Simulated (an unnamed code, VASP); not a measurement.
# One calculation of CsI, two programs

```
Cs I
1.0
     0.00000    3.90508    3.90508
     3.90508    0.00000    3.90508
     3.90508    3.90508    0.00000
Cs I
1 1
Direct
  0.00000 0.00000 0.00000
  0.50000 0.50000 0.50000
```

Alike in both runs: task single point; functional BLYP; k mesh 4 × 4 × 4; no spin polarisation.

```csv
,VASP,unnamed code
version,VASP 6.6.1,unnamed code
potentials or method,"VASP PAW PBE potentials, release 64 (Cs_sv, I), cutoff 500 eV","scalar-relativistic, plane waves, PAW"
occupations,"fermi-dirac, width 0.025852 eV",fermi-dirac
valence electrons in the cell,16,26
```

|  | VASP | unnamed code | unnamed code less VASP |
| --- | --- | --- | --- |
| gap on the k mesh at the Fermi level (eV) | 3.90 | 3.90 | -0.005 |
| least direct gap on the mesh (eV) | 3.90 | 3.90 | -0.005 |
| pressure (GPa) | 0.9 | 0.8 | -0.05 |

VASP's potentials were made for PBE, not for BLYP. VASP's potentials hold 16 valence electrons a cell and the unnamed code's 26, so a difference there can come from the potentials and not from the codes.

Spin-orbit coupling is off throughout.

Cost of the runs:

|  | VASP | unnamed code |
| --- | --- | --- |
| wall time | not given | 5.7 s |
| run on | 1 core | 1 thread |
| processor | Intel Xeon Platinum 8488C (Sapphire Rapids) | not recorded |
| launch command | `mpirun -np 1 vasp_std > vasp.out` | `dft run input.yaml --threads 1 --pin off --max-ram 1331MiB --backend cpu --events-out ev --progress --plain --runs-dir out` |

Each time is that of a single run on a host shared with other jobs, which can slow it. A run may also have computed things that aren't shown. The unnamed code was a development build.
